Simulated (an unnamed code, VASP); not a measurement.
**Two plane-wave programs on C**

The input POSCAR:

```
C
1.0
   -2.5098396889      0.0000000000      0.0000000000
   -1.2549198445     -2.1735849300      0.0000000000
   -1.0039358756      0.0000000000     16.5606492275
C
16
Direct
   -0.2685866954      0.0000000000      0.6714667384
   -0.0685866954      0.0000000000      0.1714667384
   -0.3685866954      1.0000000000      0.9214667384
   -0.1685866954      1.0000000000      0.4214667384
   -0.3314133046      0.0000000000      0.8285332616
   -0.1314133046      0.0000000000      0.3285332616
   -0.0314133046      1.0000000000      0.0785332616
   -0.2314133046      1.0000000000      0.5785332616
    0.0522340913      0.3333333333      0.7027481051
    0.2522340913      0.3333333333      0.2027481051
    0.2855674246      0.6666666667      0.9527481051
    0.4855674246      0.6666666667      0.4527481051
    0.0144325754      0.3333333333      0.7972518949
    0.2144325754      0.3333333333      0.2972518949
    0.6477659087      0.6666666667      0.0472518949
    0.4477659087      0.6666666667      0.5472518949
```

INCAR.step1

```
SYSTEM = C
ALGO = Normal
EDIFF = 1E-4
ENCUT = 520
GGA = PE
ISMEAR = 0
LASPH = .True.
LCHARG = .False.
LREAL = Auto
LWAVE = .True.
NBANDS = 46
NELM = 100
PREC = Accurate
SIGMA = 0.05
```

INCAR.step2

```
SYSTEM = C
ALGO = Normal
EDIFF = 1E-6
ENCUT = 520
ISIF = 2
ISMEAR = 0
ISTART = 1
LASPH = .True.
LCHARG = .True.
LELF = .True.
LMIXTAU = .True.
LREAL = Auto
LVHAR = .True.
LWAVE = .False.
METAGGA = R2SCAN
NBANDS = 46
NELM = 100
PREC = Accurate
SIGMA = 0.05
```

File KPOINTS:

```
k-points
0
Gamma
  10 10 2
  0 0 0
```

Input for the unnamed code:

```yaml
crystal:
  lattice:
    - [-2.5098396889, 0.0, 0.0]
    - [-1.2549198445, -2.17358493, 0.0]
    - [-1.0039358756, 0.0, 16.5606492275]
  atoms:
    - { symbol: C, position: [-0.2685866954, 0.0, 0.6714667384] }
    - { symbol: C, position: [-0.0685866954, 0.0, 0.1714667384] }
    - { symbol: C, position: [-0.3685866954, 1.0, 0.9214667384] }
    - { symbol: C, position: [-0.1685866954, 1.0, 0.4214667384] }
    - { symbol: C, position: [-0.3314133046, 0.0, 0.8285332616] }
    - { symbol: C, position: [-0.1314133046, 0.0, 0.3285332616] }
    - { symbol: C, position: [-0.0314133046, 1.0, 0.0785332616] }
    - { symbol: C, position: [-0.2314133046, 1.0, 0.5785332616] }
    - { symbol: C, position: [0.0522340913, 0.3333333333, 0.7027481051] }
    - { symbol: C, position: [0.2522340913, 0.3333333333, 0.2027481051] }
    - { symbol: C, position: [0.2855674246, 0.6666666667, 0.9527481051] }
    - { symbol: C, position: [0.4855674246, 0.6666666667, 0.4527481051] }
    - { symbol: C, position: [0.0144325754, 0.3333333333, 0.7972518949] }
    - { symbol: C, position: [0.2144325754, 0.3333333333, 0.2972518949] }
    - { symbol: C, position: [0.6477659087, 0.6666666667, 0.0472518949] }
    - { symbol: C, position: [0.4477659087, 0.6666666667, 0.5472518949] }
basis:
  ecutwfc: 500
kpoints:
  mp_grid: { grid: [10, 10, 2] }
hamiltonian:
  xc: r2scan
scf:
  occupations: { method: gaussian, width: 0.05 }
output:
  forces: true
  stress: true
  eigenvalues: true
```

Alike in both runs: task single point; functional r2SCAN; k mesh 10 × 10 × 2; occupations gaussian, width 0.05 eV; no spin polarisation.

|  | VASP | unnamed code |
| --- | --- | --- |
| version | VASP 6.6.1 | unnamed code |
| potentials or method | VASP PAW PBE potentials, release 64 (C) | scalar-relativistic, plane waves, PAW |
| plane-wave cutoff (eV) | 520 | 500 |
| valence electrons in the cell | 64 | 64 |

```csv
,VASP,unnamed code,unnamed code less VASP
gap on the k mesh at the Fermi level (eV),1.13,1.14,+0.014
least direct gap on the mesh (eV),2.86,2.86,+0.001
pressure (GPa),3.0,2.0,-1.05
"traceless stress, the component that is largest in VASP (GPa)",19.38,19.36,-0.021
rms of the force components (eV/Å),1.076,1.083,+0.0064
```

VASP's potentials were made for PBE, not for r2SCAN. Atom by atom the forces differ by 0.010 eV/Å (rms over components).

Cost of the runs:

- unnamed code: 17 s of wall time on 2 threads of a virtual AMD Turin (Zen 5), started by `dft run input.yaml --threads 2 --pin off --max-ram 5120MiB --backend cpu --events-out ev --progress --plain --runs-dir out`.

Each run was timed once on a host shared with other jobs, which can slow it. A time includes anything else that the run computed. The unnamed code was a development build. These times show the scale of the cost.
